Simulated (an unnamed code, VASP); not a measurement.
**Two plane-wave programs on MgO2**

```
Mg O
1.0
    -1.58398    2.74354    0.00000
     1.58398    0.91451    3.45688
     3.16797    1.82903   -3.45688
Mg O
2 4
Direct
  0.95353 0.93916 0.01681
  0.54647 0.56084 0.48319
  0.04438 0.90182 0.57936
  0.45562 0.31492 0.06227
  0.04438 0.18508 0.43773
  0.45562 0.59818 0.92064
```

Change from the starting cell: mode 4 frozen in at -0.147 Å and mode 5 at -0.273 Å (largest displacements).

Alike in both runs: task single point; functional PBEsol; k mesh 8 × 8 × 6; occupations gaussian, width 0.05 eV; no spin polarisation.

```csv
,VASP,unnamed code
version,VASP 6.6.1,unnamed code
potentials or method,"VASP PAW PBE potentials, release 64 (Mg, O)","scalar-relativistic, plane waves, PAW"
plane-wave cutoff (eV),600,520
valence electrons in the cell,28,44
```

```csv
,VASP,unnamed code,unnamed code less VASP
gap on the k mesh at the Fermi level (eV),2.29,2.32,+0.028
least direct gap on the mesh (eV),2.29,2.32,+0.028
pressure (GPa),-0.6,-0.3,+0.26
"traceless stress, the component that is largest in VASP (GPa)",3.24,1.95,-1.286
rms of the force components (eV/Å),0.538,0.500,-0.0384
```

VASP's potentials were made for PBE, not for PBEsol, and the unnamed code warns of the same on its side. Atom by atom the forces differ by 0.108 eV/Å (rms over components). VASP's potentials hold 28 valence electrons a cell and the unnamed code's 44, so a difference there can come from the potentials and not from the codes.

Cost of the runs:

|  | VASP | unnamed code |
| --- | --- | --- |
| wall time | not given | 21 s |
| run on | 1 core | 2 threads |
| processor | virtual AMD Turin | Arm Neoverse N1 |
| launch command | `mpirun -np 1 vasp_std > vasp.out` | `dft run input.yaml --threads 2 --pin off --max-ram 4096MiB --backend cpu --events-out ev --progress --plain --runs-dir out` |

Each time is that of a single run on a shared host, so it is rough. A run may also have computed things that aren't shown. The unnamed code was a development build.
